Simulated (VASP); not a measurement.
Write the native input for VASP 6.6.1 that does the following.

```
Task                    : single point
Functional              : LDA
Potentials or basis     : VASP PAW LDA potentials, release 64 (I)
Cutoff                  : 520 eV
k mesh                  : 12 × 12 × 7
Occupations             : fermi-dirac, width 0.08 eV
Spin                    : no spin polarisation
Dipole correction       : no
k mesh for the DOS      : 18 × 18 × 11
Occupations for the DOS : tetrahedron
Further INCAR settings  : ALGO = Normal; EDIFF = 1e-07
```

Crystal: I.

```
CELL_PARAMETERS angstrom
3.44485 0.00000 0.00000
-1.72243 2.98333 0.00000
0.00000 0.00000 4.93431
ATOMIC_POSITIONS crystal
I 0.33333 0.66667 0.25000
I 0.66667 0.33333 0.75000
```

These files were run (other wordings do the same):

POSCAR

```
I
1.0
    3.4448505406      0.0000000000      0.0000000000
   -1.7224252703      2.9833280804      0.0000000000
    0.0000000000      0.0000000000      4.9343134489
I
2
Direct
    0.3333333333      0.6666666667      0.2500000000
    0.6666666667      0.3333333333      0.7500000000
```

INCAR.step1

```
PREC = Accurate ; ENCUT = 520
EDIFF = 1E-7 ; ISMEAR = -1
SIGMA = 0.08 ; LREAL = F
LASPH = T ; NELM = 80
ALGO = Normal ; ISIF = 2
LWAVE = F ; LCHARG = T
GGA = CA ; NBANDS = 14
```

KPOINTS.step1

```
Automatic mesh
0
Gamma
  12 12 7
```

INCAR.step2

```
PREC = Accurate ; ENCUT = 520
EDIFF = 1E-7 ; ISMEAR = -5
SIGMA = 0.08 ; LREAL = F
LASPH = T ; NELM = 80
ALGO = Normal ; ISIF = 2
LWAVE = F ; LCHARG = F
GGA = CA ; LORBIT = 10
NEDOS = 1001 ; ICHARG = 11
```

KPOINTS.step2

```
Automatic mesh
0
Gamma
  18 18 11
```

Potentials or basis: VASP PAW LDA potentials, release 64 (I).

Command:

```console
$ cat potpaw_LDA.64/I/POTCAR > POTCAR
$ cp INCAR.step1 INCAR
$ cp KPOINTS.step1 KPOINTS
$ mpirun -np 1 vasp_std > vasp.out
$ cp INCAR.step2 INCAR
$ cp KPOINTS.step2 KPOINTS
$ mpirun -np 1 vasp_std > vasp.out
```

It gave:

The valence electrons inside the program's atomic spheres are I 4.26.

Run time: 52 s on 1 thread of AMD EPYC 9R45 96-Core Processor (Zen 5), on a shared host, peak memory 0.2 GiB.
